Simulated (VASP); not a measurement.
# Y (Im-3m) in VASP: single point with PBEsol

Aim: the single point of Y with PBEsol.

Program: VASP 6.6.1. These are calculated values, not measurements. Logs are shortened: lines on timing, memory, paths and dates and some standing lists are left out, and cuts for length are marked.

**1. The cell of the first run**

The structure is cubic, space group Im-3m (No. 229). Conventional cell: a = 3.972 Å, b = 3.972 Å, c = 3.972 Å, α = 90.00°, β = 90.00°, γ = 90.00°. Within 4.5 Å of Y (site symmetry m-3m) lie 14 Y at 3.44 to 3.97 Å.

**2. Single point, PBEsol**

File INCAR:

```
PREC = Accurate ; ENCUT = 520
EDIFF = 1E-7 ; ISMEAR = 0
SIGMA = 0.1 ; LREAL = F
LASPH = T ; NELM = 80
ALGO = Normal ; ISIF = 2
LWAVE = F ; LCHARG = F
GGA = PS ; NBANDS = 12
```

File KPOINTS:

```
regular mesh
0
Gamma
  14 14 14
```

File POSCAR:

```
Y
1.0
   -1.9858396026      1.9858396026      1.9858396026
    1.9858396026     -1.9858396026      1.9858396026
    1.9858396026      1.9858396026     -1.9858396026
Y
1
Direct
    0.0000000000      0.0000000000      0.0000000000
```

Potentials or basis: VASP PAW PBE potentials, release 64 (Y_sv).

Run with:

```bash
$ cat potpaw_PBE.64/Y_sv/POTCAR > POTCAR
$ mpirun -np 1 vasp_std > vasp.out
```

OUTCAR:

```text
PREC = Accurate
   ENCUT = 520
   EDIFF = 1E-7
   ISMEAR = 0
   LREAL = F
   LASPH = T
   NELM = 80
   ISIF = 2
   GGA = PS

 ion  position               nearest neighbor table
   1  0.000  0.000  0.000-

  LATTYP: Found a body centered cubic cell.
 ALAT       =     3.9716792052

  Lattice vectors:

 A1 = (  -1.9858396026,   1.9858396026,   1.9858396026)
 A2 = (   1.9858396026,  -1.9858396026,   1.9858396026)
 A3 = (   1.9858396026,   1.9858396026,  -1.9858396026)

Analysis of symmetry for initial positions (statically):
=====================================================================
 Subroutine PRICEL returns:
 Original cell was already a primitive cell.

 Routine SETGRP: Setting up the symmetry group for a
 body centered cubic supercell.

 Subroutine GETGRP returns: Found 48 space group operations
 (whereof 48 operations were pure point group operations)
 out of a pool of 48 trial point group operations.

The static configuration has the point symmetry O_h .

Analysis of symmetry for dynamics (positions and initial velocities):
=====================================================================
 Subroutine PRICEL returns:
 Original cell was already a primitive cell.

 Routine SETGRP: Setting up the symmetry group for a
 body centered cubic supercell.

 Subroutine GETGRP returns: Found 48 space group operations
 (whereof 48 operations were pure point group operations)
 out of a pool of 48 trial point group operations.

The dynamic configuration has the point symmetry O_h .

 Subroutine INISYM returns: Found 48 space group operations
 (whereof 48 operations are pure point group operations),
 and found     1 'primitive' translations

----------------------------------------------------------------------------------------

                                     Primitive cell

  volume of cell :      31.3251

  direct lattice vectors                    reciprocal lattice vectors
    -1.985839603  1.985839603  1.985839603     0.000000000  0.251782671  0.251782671
     1.985839603 -1.985839603  1.985839603     0.251782671  0.000000000  0.251782671
     1.985839603  1.985839603 -1.985839603     0.251782671  0.251782671  0.000000000

  length of vectors
     3.439575087  3.439575087  3.439575087     0.356074469  0.356074469  0.356074469

  position of ions in fractional coordinates (direct lattice)
     0.000000000  0.000000000  0.000000000

  ion indices of the primitive-cell ions
   primitive index   ion index
                 1           1

----------------------------------------------------------------------------------------

 KPOINTS: regular mesh

Automatic generation of k-mesh.
 Grid dimensions read from file:
 generate k-points for:   14   14   14

 Generating k-lattice:

  Cartesian coordinates                     Fractional coordinates (reciprocal lattice)
     0.000000000  0.017984477  0.017984477     0.071428571  0.000000000  0.000000000
     0.017984477  0.000000000  0.017984477     0.000000000  0.071428571  0.000000000
     0.017984477  0.017984477  0.000000000     0.000000000  0.000000000  0.071428571

  Length of vectors
     0.025433891  0.025433891  0.025433891

  Shift w.r.t. Gamma in fractional coordinates (k-lattice)
     0.000000000  0.000000000  0.000000000

 Subroutine IBZKPT returns following result:
 ===========================================

 Found    104 irreducible k-points:

 Following reciprocal coordinates:
            Coordinates               Weight
  0.000000  0.000000  0.000000      1.000000
  0.071429  0.000000  0.000000     12.000000
  0.142857  0.000000  0.000000     12.000000
  0.214286  0.000000  0.000000     12.000000
  0.285714  0.000000  0.000000     12.000000
  0.357143  0.000000  0.000000     12.000000
[... 16 lines left out ...]
  0.285714  0.285714  0.000000     24.000000
  0.357143  0.285714  0.000000     24.000000
 [... further k-points ...]
   k-points           NKPTS =    104   k-points in BZ     NKDIM =    104   number of bands    NBANDS=     12
   number of dos      NEDOS =    301   number of ions     NIONS =      1
   total plane-waves  NPLWV =  21952
   dimension x,y,z NGX =    28 NGY =   28 NGZ =   28
   dimension x,y,z NGXF=    56 NGYF=   56 NGZF=   56
   ions per type =               1
   NGX,Y,Z   is equivalent  to a cutoff of  13.53, 13.53, 13.53 a.u.
   NGXF,Y,Z  is equivalent  to a cutoff of  27.07, 27.07, 27.07 a.u.
 SYSTEM =  unknown system
   PREC   = accura    normal or accurate (medium, high low for compatibility)
   ISTART =      0    job   : 0-new  1-cont  2-samecut
   ICHARG =      2    charge: 1-file 2-atom 10-const
   ISPIN  =      1    spin polarized calculation?
   LNONCOLLINEAR =      F non collinear calculations
   LSORBIT =      F    spin-orbit coupling
   LASPH  =      T    aspherical Exc in radial PAW
   ENCUT  =  520.0 eV  38.22 Ry    6.18 a.u.   6.40  6.40  6.40*2*pi/ulx,y,z
   NELM   =     80;   NELMIN=  2; NELMDL= -5     # of ELM steps
   EDIFF  = 0.1E-06   stopping-criterion for ELM
   LREAL  =      F    real-space projection
   EDIFFG = 0.1E-05   stopping-criterion for IOM
   NSW    =      0    number of steps for IOM
   IBRION =     -1    ionic relax: 0-MD 1-quasi-New 2-CG
   NFREE  =      0    steps in history (QN), initial steepest desc. (CG)
   ISIF   =      2    stress and relaxation
   ISYM   =      2    0-nonsym 1-usesym 2-fastsym
   POTIM  = 0.5000    time-step for ionic-motion
   TEBEG  =    0.0;   TEEND  =   0.0 temperature during run
   PSTRESS=    0.0 pullay stress
   NELECT =      11.0000    total number of electrons
   NUPDOWN=      -1.0000    fix difference up-down
   EMIN   =  10.00;   EMAX   =-10.00  energy-range for DOS
   EFERMI =   0.00;   METHOD = LEGACY
   ISMEAR =     0;   SIGMA  =   0.10  broadening in eV -4-tet -1-fermi 0-gaus
   EFERMI_NEDOS =   21; number of points for ismear=-14 and -15
   IALGO  =     38    algorithm
   IMIX   =      4    mixing-type and parameters
     AMIX     =   0.40;   BMIX     =  1.00
     AMIX_MAG =   1.60;   BMIX_MAG =  1.00
  volume/ion in A,a.u.               =      31.33       211.39
  Fermi-wavevector in a.u.,A,eV,Ry     =   1.154981  2.182598 18.149919  1.333981
  Thomas-Fermi vector in A             =   2.291613
   LORBIT       =      0    0 simple, 1 ext, 2 COOP (PROOUT), +10 PAW based schemes
   GGA     = PS    functional components
   LHFCALC =     F    Hartree Fock is set to
   AEXX    =    0.0000 exact exchange contribution
   IVDW    =     0    specifies the selected vdW correction
   LEPSILON=     F    determine dielectric tensor
   LRPA    =     F    only Hartree local field effects (RPA)
 non-spin polarized calculation
 Gauss-broadening in eV      SIGMA  =   0.10
  energy-cutoff  :      520.00
  volume of cell :       31.33
 maximum number of plane-waves:       887
 NGX is ok and might be reduce to    28
   NGX = 13   NGY = 13   NGZ = 13

 number of electron      11.0000000 magnetization

 Free energy of the ion-electron system (eV)
  ---------------------------------------------------
  ext. energy  EPLUGINS =         0.00000000
  ---------------------------------------------------
  free energy    TOTEN  =        -6.69720309 eV

  energy without entropy =       -6.68511998  energy(sigma->0) =       -6.69116153

 E-fermi :   3.2564     XC(G=0):  -9.7227

 val. band max:        3.2516321164   @ k =   0.3571   0.2857   0.0000
 cond. band min:       3.2670783541   @ k =   0.2857   0.1429   0.0714
 fundamental gap:      0.0154462376
 Fermi energy:         3.2563828166

 k-point     1 :       0.0000    0.0000    0.0000
  band No.  band energies     occupation
      1     -39.3937      2.00000
      2     -19.0712      2.00000
      3     -19.0712      2.00000
      4     -19.0712      2.00000
      5      -1.6497      2.00000
      6       4.9486      0.00000
      7       4.9486      0.00000
      8       4.9486      0.00000
      9       6.9964      0.00000
     10       6.9964      0.00000
     11      13.6878      0.00000
     12      13.6878      0.00000

 k-point     2 :       0.0714    0.0000    0.0000
  band No.  band energies     occupation
      1     -39.3896      2.00000
      2     -19.1054      2.00000
      3     -19.0817      2.00000
      4     -19.0714      2.00000
      5      -1.5087      2.00000
      6       4.8440      0.00000
      7       4.9013      0.00000
      8       5.0850      0.00000
      9       6.8327      0.00000
     10       6.9924      0.00000
     11      13.8224      0.00000
     12      13.9559      0.00000

 k-point     3 :       0.1429    0.0000    0.0000
  band No.  band energies     occupation
      1     -39.3781      2.00000
      2     -19.2002      2.00000
      3     -19.1110      2.00000
      4     -19.0719      2.00000
      5      -1.1050      2.00000
      6       4.5731      0.00000
      7       4.6944      0.00000
      8       5.4882      0.00000
      9       6.5844      0.00000
     10       6.9969      0.00000
     11      14.0953      0.00000
     12      14.7134      0.00000
[... 286 lines left out ...]
 k-point    23 :       0.2857    0.2857    0.0000
  band No.  band energies     occupation
      1     -39.3029      2.00000
      2     -19.5922      2.00000
      3     -19.4186      2.00000
      4     -19.1479      2.00000
      5       2.2610      2.00000
      6       3.0260      1.99888
      7       3.4634      0.00342
      8       6.9676      0.00000
      9       7.4678      0.00000
     10      10.2559      0.00000
     11      10.4836      0.00000
     12      12.7315      0.00000

 k-point    24 :       0.3571    0.2857    0.0000
  band No.  band energies     occupation
      1     -39.3003      2.00000
      2     -19.5671      2.00000
      3     -19.4671      2.00000
      4     -19.1513      2.00000
      5       2.4606      2.00000
      6       3.1287      1.92902
      7       3.2516      1.05357
      8       7.1128      0.00000
      9       7.4678      0.00000
     10       9.8373      0.00000
     11      11.0884      0.00000
     12      12.1368      0.00000

 [... further k-points ...]
[... 5 lines left out ...]
  --------------------------------------------------------------------------------------
  -------------------------------------------------------------------------------------
  Total       -0.0168107     -0.0168107     -0.0168107     -0.0000000     -0.0000000     -0.0000000
  in kB       -0.8598144     -0.8598144     -0.8598144     -0.0000000     -0.0000000     -0.0000000
  external PRESSURE =      -0.8598144 kB  Pullay stress =       0.0000000 kB

 VOLUME and BASIS-vectors are now :
 -----------------------------------------------------------------------------
  energy-cutoff  :      520.00
  volume of cell :       31.33
      direct lattice vectors                 reciprocal lattice vectors
    -1.985839603  1.985839603  1.985839603     0.000000000  0.251782671  0.251782671
     1.985839603 -1.985839603  1.985839603     0.251782671  0.000000000  0.251782671
     1.985839603  1.985839603 -1.985839603     0.251782671  0.251782671  0.000000000

 POSITION                                       TOTAL-FORCE (eV/Angst)
 -----------------------------------------------------------------------------------
      0.00000      0.00000      0.00000        -0.000000     -0.000000     -0.000000
 -----------------------------------------------------------------------------------
    total drift:                               -0.000000     -0.000000     -0.000000

  FREE ENERGIE OF THE ION-ELECTRON SYSTEM (eV)
  ---------------------------------------------------
  free  energy   TOTEN  =        -6.6972030938 eV

  energy  without entropy=       -6.6851199751  energy(sigma->0) =       -6.69116153
```

Run time: 68 s. Hardware: 1 thread of Intel Xeon 8259CL, shared host; peak memory 0.2 GiB.

Results:

```yaml
Free_energy: -6.6972 eV
Pressure: -0.1 GPa
```

Levels at points of the mesh, in eV from the Fermi level:
| k point | band 1 | band 2 | band 3 | band 4 | band 5 | band 6 | band 7 | band 8 | band 9 | band 10 |
| --- | --- | --- | --- | --- | --- | --- | --- | --- | --- | --- |
| (0.00, 0.00, 0.00) | -42.65 | -22.33 | -22.33 | -22.33 | -4.91 | 1.69 | 1.69 | 1.69 | 3.74 | 3.74 |
| (0.50, 0.00, 0.00) | -42.57 | -22.98 | -22.53 | -22.33 | -2.09 | 0.12 | 0.90 | 3.68 | 4.36 | 6.14 |
| (0.50, 0.50, 0.50) | -42.51 | -22.78 | -22.78 | -22.78 | -1.58 | -1.58 | 5.56 | 5.56 | 5.56 | 5.73 |

Caveat: the PAW data sets were made with another functional, which shifts forces and pressure a little.
